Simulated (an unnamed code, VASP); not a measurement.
## Two plane-wave programs on Zn

```
Zn
1.0
     2.78508    0.00000    0.00000
    -1.39254    2.41195    0.00000
     0.00000    0.00000    4.51182
Zn
2
Direct
  0.33333 0.66667 0.25000
  0.66667 0.33333 0.75000
```

Alike in both runs: task relaxation of cell and atoms; functional LDA; k mesh 22 × 22 × 12; occupations fermi-dirac, width 0.08 eV; no spin polarisation.

|  | VASP | unnamed code |
| --- | --- | --- |
| version | VASP 6.6.1 | unnamed code |
| potentials or method | VASP PAW LDA potentials, release 64 (Zn) | PAW with the unnamed code's default frozen-core files, scalar-relativistic |
| plane-wave cutoff (eV) | 600 | 420 |
| valence electrons in the cell | 24 | 24 |

```tsv
	VASP	unnamed code	unnamed code less VASP
relaxed volume (Å³/atom)	13.62	13.54	-0.076
relaxed length of the cell vector where the two differ most in proportion (Å)	2.580	2.573	-0.0068
```

LDA's correlation is that of Perdew and Zunger in VASP and of Perdew and Wang (1992) in the unnamed code.

How long it took:

- unnamed code: 59 s of wall time on 2 threads of an Arm Neoverse V1, started by `dft run input.yaml --threads 2 --pin off --max-ram 4096MiB --backend cpu --events-out ev --progress --plain --runs-dir out`.

Each run was timed once on a host shared with other jobs, which can slow it. The unnamed code's time covers its whole relaxation, of 12 steps. The unnamed code was a development build.
